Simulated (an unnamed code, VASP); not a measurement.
# Two plane-wave programs on CaO

```xyz
2
Lattice="0.0000 2.3993 2.3993 2.3993 0.0000 2.3993 2.3993 2.3993 0.0000" Properties=species:S:1:pos:R:3 pbc="T T T"
Ca    0.0000    0.0000    0.0000
O     2.3993    2.3993    2.3993
```

Alike in both runs: functional HSE06; k mesh 6 × 6 × 6; occupations gaussian, width 0.02 eV; no spin polarisation.

The unnamed code relaxed the structure, and its values are those at the end. VASP's run is a single point on that final structure, the one shown.

```csv
,VASP,unnamed code
version,VASP 6.6.1,unnamed code
potentials or method,"VASP PAW PBE potentials, release 64 (Ca_sv, O)","scalar-relativistic, plane waves, PAW"
plane-wave cutoff (eV),520,420
valence electrons in the cell,16,16
```

VASP gave:

- gap on the k mesh at the Fermi level (eV): 5.29
- least direct gap on the mesh (eV): 5.72
- pressure (GPa): 0.7

Task: Estimate the unnamed code's values.

Result: gap on the k mesh at the Fermi level (eV): 5.31; least direct gap on the mesh (eV): 5.73; pressure (GPa): 0.0.

Run times:

|  | unnamed code | VASP |
| --- | --- | --- |
| wall time | 15 s | not given |
| run on | 4 threads | 1 core |
| processor | Arm Neoverse V1 | Intel Xeon Platinum 8259CL (Skylake/Cascade Lake) |
| launch command | `dft run input.yaml --threads 4 --pin off --max-ram 10240MiB --backend cpu --events-out ev --progress --plain --runs-dir out` | `mpirun -np 1 vasp_std > vasp.out` |

Each run was timed once on a host shared with other jobs, which can slow it. The unnamed code's time covers its whole relaxation, of 4 steps. The unnamed code was a development build. These times show the scale of the cost.
